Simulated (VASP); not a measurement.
# TeP3 (Cmm2) in VASP: notebook, part 2 of 2

VASP 6.6.1.

## 4. Relaxation of cell and atoms, PBE

This run uses another cell than the first one, of 23.30 Å³/atom.

The input, INCAR:

```
  ALGO = Normal
  EDIFF = 1E-6
  EDIFFG = -0.04
  ENCUT = 600
  GGA = PE
  IBRION = 2
  ISIF = 3
  ISMEAR = 0
  LASPH = True
  LCHARG = False
  LREAL = False
  LWAVE = False
  NELM = 60
  NSW = 90
  PREC = Accurate
  SIGMA = 0.1
```

The input, KPOINTS:

```
k-points
0
Gamma
  4 4 4
```

The input, POSCAR:

```
TeP3
1.0
    2.6070179078     -3.1832779503      0.0000000000
    2.6070179078      3.1832779503      0.0000000000
    0.0000000000      0.0000000000      5.6160847535
Te P
1 3
Direct
    0.5000000000      0.5000000000      0.3701618198
    0.2945428003      0.7054571997      0.6472714001
    0.7054571997      0.2945428003      0.6472714001
    0.0000000000      0.0000000000      0.5238671360
```

Potentials or basis: VASP PAW PBE potentials, release 64 (Te, P).

Started as:

```sh
$ cat potpaw_PBE.64/Te/POTCAR potpaw_PBE.64/P/POTCAR > POTCAR
$ mpirun -np 1 vasp_std > vasp.out
```

OUTCAR:

```text
EDIFF = 1E-6
   EDIFFG = -0.04
   ENCUT = 600
   GGA = PE
   IBRION = 2
   ISIF = 3
   ISMEAR = 0
   LASPH = True
   LREAL = False
   NELM = 60
   NSW = 90
   PREC = Accurate

 ion  position               nearest neighbor table
   1  0.500  0.500  0.370-   2 2.03   3 2.03   4 2.75   4 2.75   4 3.30   4 3.30
   2  0.295  0.705  0.647-   4 2.00   1 2.03   3 2.62   3 2.67   3 2.67
   3  0.705  0.295  0.647-   4 2.00   1 2.03   2 2.62   2 2.67   2 2.67
   4  0.000  0.000  0.524-   2 2.00   3 2.00   1 2.75   1 2.75   1 3.30   1 3.30

  LATTYP: Found a base centered orthorhombic cell.
 ALAT       =     5.2140358156
 B/A-ratio  =     1.2210418428
 C/A-ratio  =     1.0771089713

  Lattice vectors:

 A1 = (   2.6070179078,  -3.1832779503,   0.0000000000)
 A2 = (   2.6070179078,   3.1832779503,   0.0000000000)
 A3 = (   0.0000000000,   0.0000000000,   5.6160847535)

[... 1004 lines left out ...]
      4      -1.8728      2.00000
      5      -1.8619      2.00000
      6      -0.4611      2.00000
      7      -0.1481      2.00000
      8       1.6205      2.00000
      9       2.9574      2.00000
     10       4.6113      2.00000
     11       6.5221      0.00000
     12       6.5900      0.00000
     13       7.7063      0.00000
     14       8.5722      0.00000

[... ionic steps 4 to 25 ...]

--------------------------------------- Ionic step       26  -------------------------------------------

 number of electron      20.9999998 magnetization

------------------------ aborting loop because EDIFF is reached ----------------------------------------
[... 71 lines left out ...]
--------------------------------------- Ionic step       28  -------------------------------------------

 number of electron      20.9999998 magnetization

 Free energy of the ion-electron system (eV)
  ---------------------------------------------------
  ext. energy  EPLUGINS =         0.00000000
  ---------------------------------------------------
  free energy    TOTEN  =       -18.06861689 eV

  energy without entropy =      -18.06291302  energy(sigma->0) =      -18.06576495

 E-fermi :   6.1207     XC(G=0):  -9.3907

 val. band max:        6.0359166756   @ k =   0.2500   0.2500   0.5000
 cond. band min:       6.1615062998   @ k =   0.2500   0.2500   0.0000
 fundamental gap:      0.1255896242
 Fermi energy:         6.1207223477
[... 386 lines left out ...]
  FREE ENERGIE OF THE ION-ELECTRON SYSTEM (eV)
  ---------------------------------------------------
  free  energy   TOTEN  =       -18.0686168887 eV

  energy  without entropy=      -18.0629130187  energy(sigma->0) =      -18.06576495

 reached required accuracy - stopping structural energy minimisation
```

OSZICAR:

```text
N       E                     dE             d eps       ncg     rms          rms(c)
DAV:   1     0.124219740883E+03    0.12422E+03   -0.93990E+03   588   0.138E+03
DAV:   2    -0.375245653927E+01   -0.12797E+03   -0.12520E+03   770   0.219E+02
DAV:   3    -0.126153396785E+02   -0.88629E+01   -0.85844E+01   786   0.623E+01
[... 279 lines left out ...]
DAV:   1    -0.180689704686E+02   -0.65587E-03   -0.32607E-02   708   0.106E+00    0.199E-01
DAV:   2    -0.180687753613E+02    0.19511E-03   -0.17032E-03   756   0.272E-01    0.660E-02
DAV:   3    -0.180686529615E+02    0.12240E-03   -0.15070E-04   720   0.776E-02    0.325E-02
DAV:   4    -0.180686173276E+02    0.35634E-04   -0.81091E-05   714   0.533E-02    0.155E-02
DAV:   5    -0.180686168887E+02    0.43890E-06   -0.68172E-06   684   0.174E-02
  28 F= -.18068617E+02 E0= -.18065765E+02  d E =-.302126E-03
```

CONTCAR:

```text
TeP3
   1.00000000000000
     2.7171945840366325   -3.4221729732146997    0.0000000000000000
     2.7171945840366325    3.4221729732146997    0.0000000000000000
     0.0000000000000000    0.0000000000000000    5.0793782676474661
  Te              P
     1     3
Direct
     0.5000000000000000    0.5000000000000000    0.3356167495410021
     0.2390853117726755    0.7609146882273244    0.7168970594499720
     0.7609146882273244    0.2390853117726755    0.7168970594499720
     0.0000000000000000    0.0000000000000000    0.4191608875590629

  0.00000000E+00  0.00000000E+00  0.00000000E+00
  0.00000000E+00  0.00000000E+00  0.00000000E+00
  0.00000000E+00  0.00000000E+00  0.00000000E+00
  0.00000000E+00  0.00000000E+00  0.00000000E+00
```

Wall time 15 min (1 thread of Oxide Virtual Turin-like, shared host); peak memory 0.24 GiB.

What came out:

```yaml
Free_energy: -18.0686 eV
Relaxed_volume: 23.62 Å³/atom
Relaxed_cell: a = 4.370 Å, b = 4.370 Å, c = 5.079 Å, α = 90.00°, β = 90.00°, γ = 103.10°
Space_group_after_relaxing_to_0.1_Å: Cmm2 (No. 35)
Energy_gained_by_relaxing: 1530.2 meV/atom
Ionic_steps: 28
Pressure_after_relaxing: -0.1 GPa
Largest_force_after_relaxing: 0.019 eV/Å
Band_gap_on_the_k_mesh: zero (an odd number of electrons rules out a gap without spin polarisation)
```

Forces on the atoms (eV/Å):
```
Te   0.000  0.000 -0.015
P    0.000 -0.003  0.017
P    0.000  0.003  0.017
P    0.000  0.000 -0.019
```

The path:
```csv
step,energy change (eV),largest force (eV/Å),pressure (GPa),volume (Å³)
1,0.0000,18.5749,40.96,93.21
2,0.5632,1.4903,-8.50,195.10
3,-0.5484,1.6708,-9.16,177.96
4,-1.6272,1.8425,-9.59,163.36
5,-4.7563,2.0426,-7.31,125.39
6,-5.5255,1.4413,-0.02,108.60
7,-5.5271,1.2514,-1.06,110.06
8,-5.5291,1.3300,-0.64,109.45
9,-5.6742,0.9042,-0.75,108.28
10,-5.7707,0.8234,-0.25,106.37
11,-5.8791,0.6093,0.41,105.09
12,-5.9407,0.6645,1.69,103.23
13,-6.0081,0.2937,-0.73,105.78
14,-6.0104,0.2030,-1.23,106.36
15,-6.0379,0.2473,-1.15,104.96
16,-6.0768,0.3559,-1.00,101.19
17,-6.1011,0.2959,0.46,97.27
18,-6.1012,0.2954,0.51,97.13
19,-6.1041,0.3774,-0.67,97.09
20,-6.1076,0.1434,-0.19,97.11
21,-6.1116,0.2014,-0.24,96.54
22,-6.1118,0.2136,-0.25,96.41
23,-6.1150,0.1701,-0.17,95.80
24,-6.1179,0.1148,0.06,94.17
25,-6.1181,0.1085,0.02,94.47
26,-6.1202,0.0513,0.08,94.35
27,-6.1206,0.0331,0.12,94.26
28,-6.1209,0.0189,-0.05,94.46
```

Final structure:
```
Te P
1.0
     2.71719   -3.42217    0.00000
     2.71719    3.42217    0.00000
     0.00000    0.00000    5.07938
Te P
1 3
Direct
  0.50000 0.50000 0.33562
  0.23909 0.76091 0.71690
  0.76091 0.23909 0.71690
  0.00000 0.00000 0.41916
```

Caveat: the k points lie up to 0.37 Å⁻¹ apart in the final cell, too coarse for converged energies and pressures of a metal; spin-orbit coupling is left out, which moves the levels of the heavy elements; this functional lacks dispersion, which binds layers or chains, so the pressure and a relaxed spacing across them are unreliable; an odd number of electrons without spin polarisation forces a metal; a magnetic or distorted state may lie lower.

The gap in the log of VASP goes by the Fermi energy; the results here count the filled bands.